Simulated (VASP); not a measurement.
# La2N3O (P4mm) in VASP: notebook

Runs on La2N3O. Level: PBE. Tasks: single point.

All numbers are computed with VASP 6.6.1; they aren't measurements. Logs are shortened: lines on timing, memory, paths and dates and some standing lists are left out, and cuts for length are marked.

### 1 The cell of the first run

Symmetry: P4mm, No. 99, tetragonal system. Conventional cell: a = 3.470 Å, b = 3.470 Å, c = 7.140 Å, α = 90.00°, β = 90.00°, γ = 90.00°. Within 3.3 Å of La (site symmetry 4mm) lie 5 N at 2.50 to 2.63 Å and 4 O at 2.54 Å. La (site symmetry 4mm) has 1 O at 2.52 Å and 8 N at 2.54 to 2.65 Å within 3.3 Å. Within 3.2 Å of N (site symmetry 2mm) lie 6 N at 2.45 to 3.18 Å and 4 La at 2.63 to 2.65 Å and 2 O at 3.15 Å. N (site symmetry 4mm) has 5 La at 2.50 to 2.54 Å and 4 O at 3.08 Å and 4 N at 3.18 Å within 3.3 Å. O (site symmetry 4mm) has 5 La at 2.52 to 2.54 Å and 8 N at 3.08 to 3.15 Å within 3.3 Å.

The cell was generated, and may not be a known phase.

### 2 Single point, PBE

Contents of INCAR:

```
  PREC = Accurate
  ENCUT = 600
  EDIFF = 1E-6
  ISMEAR = 0
  SIGMA = 0.2
  LREAL = F
  LASPH = T
  NELM = 200
  ALGO = Normal
  ISIF = 2
  LWAVE = F
  LCHARG = F
  GGA = PE
  NBANDS = 30
  GGA_COMPAT = F
  LMAXMIX = 6
```

Contents of KPOINTS:

```
Automatic mesh
0
Gamma
  5 5 2
```

Contents of POSCAR:

```
La2N3O
1.0
    3.4702662371      0.0000000000      0.0000000000
    0.0000000000      3.4702662371      0.0000000000
    0.0000000000      0.0000000000      7.1403938091
La N O
2 3 1
Direct
    0.5000000000      0.5000000000      0.7215674647
    0.0000000000      0.0000000000      0.2786076214
    0.5000000000      0.0000000000      0.9985996489
    0.0000000000      0.5000000000      0.9985996489
    0.5000000000      0.5000000000      0.3714179328
    0.0000000000      0.0000000000      0.6312067233
```

Potentials or basis: VASP PAW PBE potentials, release 64 (La, N, O).

Launch:

```sh
> cat potpaw_PBE.64/La/POTCAR potpaw_PBE.64/N/POTCAR potpaw_PBE.64/O/POTCAR > POTCAR
> mpirun -np 1 vasp_std > vasp.out
```

OUTCAR:

```text
PREC = Accurate
   ENCUT = 600
   EDIFF = 1E-6
   ISMEAR = 0
   LREAL = F
   LASPH = T
   NELM = 200
   ISIF = 2
   GGA = PE

 ion  position               nearest neighbor table
   1  0.500  0.500  0.722-   5 2.50   6 2.54   6 2.54   6 2.54   6 2.54   3 2.63   4 2.63   4 2.63
                             3 2.63
   2  0.000  0.000  0.279-   6 2.52   5 2.54   5 2.54   5 2.54   5 2.54   3 2.65   3 2.65   4 2.65
                             4 2.65
   3  0.500  0.000  0.999-   1 2.63   1 2.63   2 2.65   2 2.65
   4  0.000  0.500  0.999-   1 2.63   1 2.63   2 2.65   2 2.65
   5  0.500  0.500  0.371-   1 2.50   2 2.54   2 2.54   2 2.54   2 2.54
   6  0.000  0.000  0.631-   2 2.52   1 2.54   1 2.54   1 2.54   1 2.54

  LATTYP: Found a simple tetragonal cell.
 ALAT       =     3.4702662371
 C/A-ratio  =     2.0575925077

  Lattice vectors:

 A1 = (   3.4702662371,   0.0000000000,   0.0000000000)
 A2 = (   0.0000000000,   3.4702662371,   0.0000000000)
 A3 = (   0.0000000000,   0.0000000000,   7.1403938091)

Analysis of symmetry for initial positions (statically):
=====================================================================
 Subroutine PRICEL returns:
 Original cell was already a primitive cell.

 Routine SETGRP: Setting up the symmetry group for a
 simple tetragonal supercell.

 Subroutine GETGRP returns: Found  8 space group operations
 (whereof  8 operations were pure point group operations)
 out of a pool of 16 trial point group operations.

The static configuration has the point symmetry C_4v.

Analysis of symmetry for dynamics (positions and initial velocities):
=====================================================================
 Subroutine PRICEL returns:
 Original cell was already a primitive cell.

 Routine SETGRP: Setting up the symmetry group for a
 simple tetragonal supercell.

 Subroutine GETGRP returns: Found  8 space group operations
 (whereof  8 operations were pure point group operations)
 out of a pool of 16 trial point group operations.

The dynamic configuration has the point symmetry C_4v.

 Subroutine INISYM returns: Found  8 space group operations
 (whereof  8 operations are pure point group operations),
 and found     1 'primitive' translations

----------------------------------------------------------------------------------------

                                     Primitive cell

  volume of cell :      85.9900

  direct lattice vectors                    reciprocal lattice vectors
     3.470266237  0.000000000  0.000000000     0.288162329  0.000000000  0.000000000
     0.000000000  3.470266237  0.000000000     0.000000000  0.288162329  0.000000000
     0.000000000  0.000000000  7.140393809     0.000000000  0.000000000  0.140048298

  length of vectors
     3.470266237  3.470266237  7.140393809     0.288162329  0.288162329  0.140048298

  position of ions in fractional coordinates (direct lattice)
     0.500000000  0.500000000  0.721567465
     0.000000000  0.000000000  0.278607621
     0.500000000  0.000000000  0.998599649
     0.000000000  0.500000000  0.998599649
     0.500000000  0.500000000  0.371417933
     0.000000000  0.000000000  0.631206723

  ion indices of the primitive-cell ions
   primitive index   ion index
                 1           1
                 2           2
                 3           3
                 4           4
                 5           5
                 6           6

----------------------------------------------------------------------------------------

 KPOINTS: Automatic mesh

Automatic generation of k-mesh.
 Grid dimensions read from file:
 generate k-points for:    5    5    2

 Generating k-lattice:

  Cartesian coordinates                     Fractional coordinates (reciprocal lattice)
     0.057632466  0.000000000  0.000000000     0.200000000  0.000000000  0.000000000
     0.000000000  0.057632466  0.000000000     0.000000000  0.200000000  0.000000000
     0.000000000  0.000000000  0.070024149     0.000000000  0.000000000  0.500000000

  Length of vectors
     0.057632466  0.057632466  0.070024149

  Shift w.r.t. Gamma in fractional coordinates (k-lattice)
     0.000000000  0.000000000  0.000000000

 Subroutine IBZKPT returns following result:
 ===========================================

 Found     12 irreducible k-points:

 Following reciprocal coordinates:
            Coordinates               Weight
  0.000000  0.000000  0.000000      1.000000
  0.200000  0.000000  0.000000      4.000000
  0.400000  0.000000  0.000000      4.000000
  0.200000  0.200000  0.000000      4.000000
  0.400000  0.200000  0.000000      8.000000
  0.400000  0.400000  0.000000      4.000000
  0.000000  0.000000  0.500000      1.000000
  0.200000  0.000000  0.500000      4.000000
  0.400000  0.000000  0.500000      4.000000
  0.200000  0.200000  0.500000      4.000000
  0.400000  0.200000  0.500000      8.000000
  0.400000  0.400000  0.500000      4.000000
   k-points           NKPTS =     12   k-points in BZ     NKDIM =     12   number of bands    NBANDS=     30
   number of dos      NEDOS =    301   number of ions     NIONS =      6
   total plane-waves  NPLWV =  47040
   dimension x,y,z NGX =    28 NGY =   28 NGZ =   60
   dimension x,y,z NGXF=    56 NGYF=   56 NGZF=  120
   ions per type =               2   3   1
   NGX,Y,Z   is equivalent  to a cutoff of  13.41, 13.41, 13.97 a.u.
   NGXF,Y,Z  is equivalent  to a cutoff of  26.83, 26.83, 27.94 a.u.
 SYSTEM =  unknown system
   PREC   = accura    normal or accurate (medium, high low for compatibility)
   ISTART =      0    job   : 0-new  1-cont  2-samecut
   ICHARG =      2    charge: 1-file 2-atom 10-const
   ISPIN  =      1    spin polarized calculation?
   LNONCOLLINEAR =      F non collinear calculations
   LSORBIT =      F    spin-orbit coupling
   LASPH  =      T    aspherical Exc in radial PAW
   ENCUT  =  600.0 eV  44.10 Ry    6.64 a.u.   6.93  6.93 14.26*2*pi/ulx,y,z
   NELM   =    200;   NELMIN=  2; NELMDL= -5     # of ELM steps
   EDIFF  = 0.1E-05   stopping-criterion for ELM
   LREAL  =      F    real-space projection
   EDIFFG = 0.1E-04   stopping-criterion for IOM
   NSW    =      0    number of steps for IOM
   IBRION =     -1    ionic relax: 0-MD 1-quasi-New 2-CG
   NFREE  =      0    steps in history (QN), initial steepest desc. (CG)
   ISIF   =      2    stress and relaxation
   ISYM   =      2    0-nonsym 1-usesym 2-fastsym
   POTIM  = 0.5000    time-step for ionic-motion
   TEBEG  =    0.0;   TEEND  =   0.0 temperature during run
   PSTRESS=    0.0 pullay stress
   NELECT =      43.0000    total number of electrons
   NUPDOWN=      -1.0000    fix difference up-down
   EMIN   =  10.00;   EMAX   =-10.00  energy-range for DOS
   EFERMI =   0.00;   METHOD = LEGACY
   ISMEAR =     0;   SIGMA  =   0.20  broadening in eV -4-tet -1-fermi 0-gaus
   EFERMI_NEDOS =   21; number of points for ismear=-14 and -15
   IALGO  =     38    algorithm
   IMIX   =      4    mixing-type and parameters
     AMIX     =   0.40;   BMIX     =  1.00
     AMIX_MAG =   1.60;   BMIX_MAG =  1.00
  volume/ion in A,a.u.               =      14.33        96.71
  Fermi-wavevector in a.u.,A,eV,Ry     =   1.299417  2.455541 22.973211  1.688483
  Thomas-Fermi vector in A             =   2.430682
   LORBIT       =      0    0 simple, 1 ext, 2 COOP (PROOUT), +10 PAW based schemes
   GGA     = PE    functional components
   LHFCALC =     F    Hartree Fock is set to
   AEXX    =    0.0000 exact exchange contribution
   IVDW    =     0    specifies the selected vdW correction
   LEPSILON=     F    determine dielectric tensor
   LRPA    =     F    only Hartree local field effects (RPA)
 non-spin polarized calculation
 Gauss-broadening in eV      SIGMA  =   0.20
  energy-cutoff  :      600.00
  volume of cell :       85.99
 maximum number of plane-waves:      2883
 NGX is ok and might be reduce to    28
   NGX = 13   NGY = 13   NGZ = 29

 number of electron      42.9999997 magnetization

 Free energy of the ion-electron system (eV)
  ---------------------------------------------------
  ext. energy  EPLUGINS =         0.00000000
  ---------------------------------------------------
  free energy    TOTEN  =       -42.76608129 eV

  energy without entropy =      -42.64853787  energy(sigma->0) =      -42.70730958

 E-fermi :   6.7171     XC(G=0): -11.1021

 val. band max:        6.7013819637   @ k =   0.4000   0.2000   0.0000
 cond. band min:       6.7201254869   @ k =   0.4000   0.0000   0.0000
 fundamental gap:      0.0187435231
 Fermi energy:         6.7170994881

 k-point     1 :       0.0000    0.0000    0.0000
  band No.  band energies     occupation
      1     -23.5814      2.00000
      2     -23.3150      2.00000
      3     -10.2192      2.00000
      4      -8.6930      2.00000
      5      -7.0621      2.00000
      6      -6.7984      2.00000
[... 22 lines left out ...]
     29      11.5797      0.00000
     30      11.5814      0.00000

 k-point     2 :       0.2000    0.0000    0.0000
  band No.  band energies     occupation
      1     -23.5103      2.00000
      2     -23.2545      2.00000
      3     -10.3450      2.00000
      4      -8.8818      2.00000
      5      -7.9002      2.00000
      6      -7.0655      2.00000
[... 22 lines left out ...]
     29      11.5939      0.00000
     30      11.7102      0.00000

 k-point     3 :       0.4000    0.0000    0.0000
  band No.  band energies     occupation
      1     -23.3899      2.00000
      2     -23.1542      2.00000
      3     -10.8268      2.00000
      4      -9.0327      2.00000
      5      -8.3901      2.00000
      6      -7.5295      2.00000
[... 286 lines left out ...]
     29      11.6400      0.00000
     30      11.6773      0.00000

 k-point    12 :       0.4000    0.4000    0.5000
  band No.  band energies     occupation
      1     -23.2336      2.00000
      2     -22.9980      2.00000
      3     -10.1469      2.00000
      4      -8.4199      2.00000
      5      -8.1957      2.00000
      6      -7.9552      2.00000
[... 22 lines left out ...]
     29      11.5922      0.00000
     30      11.6325      0.00000

------------------------ aborting loop because EDIFF is reached ----------------------------------------

  FORCE on cell =-STRESS in cart. coord.  units (eV):
  Direction    XX          YY          ZZ          XY          YZ          ZX
  --------------------------------------------------------------------------------------
  -------------------------------------------------------------------------------------
  Total       -0.3014618     -0.3014618     -0.3586334      0.0000000      0.0000000      0.0000000
  in kB       -5.6168793     -5.6168793     -6.6821092      0.0000000      0.0000000      0.0000000
  external PRESSURE =      -5.9719559 kB  Pullay stress =       0.0000000 kB

 VOLUME and BASIS-vectors are now :
 -----------------------------------------------------------------------------
  energy-cutoff  :      600.00
  volume of cell :       85.99
      direct lattice vectors                 reciprocal lattice vectors
     3.470266237  0.000000000  0.000000000     0.288162329  0.000000000  0.000000000
     0.000000000  3.470266237  0.000000000     0.000000000  0.288162329  0.000000000
     0.000000000  0.000000000  7.140393809     0.000000000  0.000000000  0.140048298

 POSITION                                       TOTAL-FORCE (eV/Angst)
 -----------------------------------------------------------------------------------
      1.73513      1.73513      5.15228         0.000000      0.000000     -0.053226
      0.00000      0.00000      1.98937         0.000000     -0.000000      0.045962
      1.73513      0.00000      7.13039         0.000000     -0.000000      0.000260
      0.00000      1.73513      7.13039        -0.000000     -0.000000      0.000260
      1.73513      1.73513      2.65207         0.000000     -0.000000      0.025238
      0.00000      0.00000      4.50706         0.000000     -0.000000     -0.018494
 -----------------------------------------------------------------------------------
    total drift:                                0.000000      0.000000      0.000520

  FREE ENERGIE OF THE ION-ELECTRON SYSTEM (eV)
  ---------------------------------------------------
  free  energy   TOTEN  =       -42.7660812907 eV

  energy  without entropy=      -42.6485378680  energy(sigma->0) =      -42.70730958
```

It took 54 s on 1 thread of Intel Xeon 8481C, shared host; peak memory 0.23 GiB.

Results:

- Free energy: -42.7661 eV
- Pressure: -0.6 GPa
- Largest force: 0.053 eV/Å
- Band gap on the k mesh: zero (an odd number of electrons rules out a gap without spin polarisation)

Forces on the atoms (eV/Å):
```
La   0.000  0.000 -0.053
La   0.000  0.000  0.046
N    0.000  0.000  0.000
N    0.000  0.000  0.000
N    0.000  0.000  0.025
O    0.000  0.000 -0.018
```

Caveat: the k points lie up to 0.44 Å⁻¹ apart, too coarse for converged energies and pressures of a metal; spin-orbit coupling is left out, which moves the levels of the heavy elements; an odd number of electrons without spin polarisation forces a metal; a magnetic or distorted state may lie lower.

### 3 Single point, PBE

This run uses another cell than the first one, of 14.27 Å³/atom.

Contents of INCAR:

```
SYSTEM = La2N3O
PREC = Accurate ; ENCUT = 600
EDIFF = 1E-6 ; ISMEAR = 0
SIGMA = 0.2 ; LREAL = .FALSE.
LASPH = .TRUE. ; NELM = 200
ALGO = Normal ; ISIF = 2
LWAVE = .FALSE. ; LCHARG = .FALSE.
GGA = PE ; NBANDS = 30
GGA_COMPAT = .FALSE. ; LMAXMIX = 6
```

Contents of KPOINTS:

```
regular mesh
0
G
  5 5 2
  0 0 0
```

Contents of POSCAR:

```
La2N3O
1.0
    3.6660430215      0.0000000000      0.0000000000
    0.0000000000      3.6660430215      0.0000000000
    0.0000000000      0.0000000000      6.3704795092
La N O
2 3 1
Direct
    0.0000000000      0.0000000000      0.9904536544
    0.5000000000      0.5000000000      0.5111468312
    0.0000000000      0.0000000000      0.6003942680
    0.0000000000      0.0000000000      0.3894213065
    0.5000000000      0.5000000000      0.8920387184
    0.5000000000      0.5000000000      0.1165471916
```

Potentials or basis: VASP PAW PBE potentials, release 64 (La, N, O).

Launch:

```sh
> cat potpaw_PBE.64/La/POTCAR potpaw_PBE.64/N/POTCAR potpaw_PBE.64/O/POTCAR > POTCAR
> mpirun -np 1 vasp_std > vasp.out
```

It took 51 s on 1 thread of Intel Xeon 8481C, shared host; peak memory 0.24 GiB.

The run converged. Its results:

```
Free energy            : -46.5825 eV
Pressure               : 0.2 GPa
Largest force          : 0.192 eV/Å
Band gap on the k mesh : zero (an odd number of electrons rules out a gap without spin polarisation)
```

Forces in eV/Å, atoms in the order of the input:
```
La   0.000  0.000 -0.043
La   0.000  0.000 -0.027
N    0.000  0.000  0.135
N    0.000  0.000 -0.127
N    0.000  0.000 -0.130
O    0.000  0.000  0.192
```

Levels at points of the mesh, in eV from the Fermi level:
```csv
k point,band 18,band 19,band 20,band 21,band 22,band 23,band 24,band 25
"(0.00, 0.00, 0.00)",-4.76,-2.06,-2.06,-0.84,0.46,0.55,0.55,2.21
"(0.00, 0.00, 0.50)",-4.79,-1.36,-1.36,-0.42,-0.21,-0.20,-0.20,2.28
```

Caveat: the k points lie up to 0.49 Å⁻¹ apart, too coarse for converged energies and pressures of a metal; spin-orbit coupling is left out, which moves the levels of the heavy elements; an odd number of electrons without spin polarisation forces a metal; a magnetic or distorted state may lie lower.

The gap in the log of VASP goes by the Fermi energy; the results here count the filled bands.